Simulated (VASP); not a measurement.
Wanted: the native input for a VASP 6.6.1 run.

```yaml
Task: single point
Functional: LDA
Potentials_or_basis: VASP PAW LDA potentials, release 64 (K_sv, S, Mn_pv)
Cutoff: 520 eV
k_mesh: 6 × 6 × 6
Occupations: fermi-dirac, width 0.0544 eV
Spin: no spin polarisation
Dipole_correction: no
k_mesh_for_the_DOS: 9 × 9 × 9
Occupations_for_the_DOS: tetrahedron
Further_INCAR_settings: ALGO = Normal; EDIFF = 1e-06
```

Crystal: KMnS3.

```xyz
10
Lattice="6.7449 0.0000 0.0000 -3.3725 5.8413 0.0000 0.0000 0.0000 5.6592" Properties=species:S:1:pos:R:3 pbc="T T T"
K    -0.0003    3.8944    4.2444
K     3.3721    1.9469    1.4148
S     0.0000    1.9697    1.4148
S     5.0391    0.9848    4.2444
S     1.6667    4.8564    1.4148
S     3.3725    3.8716    4.2444
S    -1.6667    4.8564    1.4148
S     1.7058    0.9848    4.2444
Mn    0.0000    0.0000    0.0000
Mn    0.0000    0.0000    2.8296
```

These files were run (other wordings do the same):

POSCAR

```
KMnS3
1.0
    6.7449365800      0.0000000000      0.0000000000
   -3.3724677900      5.8412860100      0.0000000000
    0.0000000000      0.0000000000      5.6592043200
K S Mn
2 6 2
Direct
    0.3333000000      0.6667000000      0.7500000000
    0.6666000000      0.3333000000      0.2500000000
    0.1686000000      0.3372000000      0.2500000000
    0.8314000000      0.1686000000      0.7500000000
    0.6628000000      0.8314000000      0.2500000000
    0.8314000000      0.6628000000      0.7500000000
    0.1686000000      0.8314000000      0.2500000000
    0.3372000000      0.1686000000      0.7500000000
    0.0000000000      0.0000000000      0.0000000000
    0.0000000000      0.0000000000      0.5000000000
```

INCAR.step1

```
PREC = Accurate
ENCUT = 520
EDIFF = 1E-6
ISMEAR = -1
SIGMA = 0.0544
LREAL = F
LASPH = T
NELM = 100
ALGO = Normal
ISIF = 2
LWAVE = F
LCHARG = T
LMAXMIX = 4
NBANDS = 51
```

KPOINTS.step1

```
Automatic mesh
0
Gamma
  6 6 6
```

INCAR.step2

```
PREC = Accurate
ENCUT = 520
EDIFF = 1E-6
ISMEAR = -5
SIGMA = 0.0544
LREAL = F
LASPH = T
NELM = 100
ALGO = Normal
ISIF = 2
LWAVE = F
LCHARG = F
LMAXMIX = 4
LORBIT = 11
NEDOS = 1001
ICHARG = 11
```

KPOINTS.step2

```
Automatic mesh
0
Gamma
  9 9 9
```

Potentials or basis: VASP PAW LDA potentials, release 64 (K_sv, S, Mn_pv).

Command:

```sh
$ cat potpaw_LDA.64/K_sv/POTCAR potpaw_LDA.64/S/POTCAR potpaw_LDA.64/Mn_pv/POTCAR > POTCAR
$ cp INCAR.step1 INCAR
$ cp KPOINTS.step1 KPOINTS
$ mpirun -np 1 vasp_std > vasp.out
$ cp INCAR.step2 INCAR
$ cp KPOINTS.step2 KPOINTS
$ mpirun -np 1 vasp_std > vasp.out
```

Results of the run:

- Valence electrons inside the program's atomic spheres: K 7.54; S 3.58; Mn 11.65

Caveat: the run has no spin polarisation.

Wall time 16 min on 1 thread of Intel(R) Xeon(R) 6975P-C (Granite Rapids), on a shared host, peak memory 0.99 GiB.
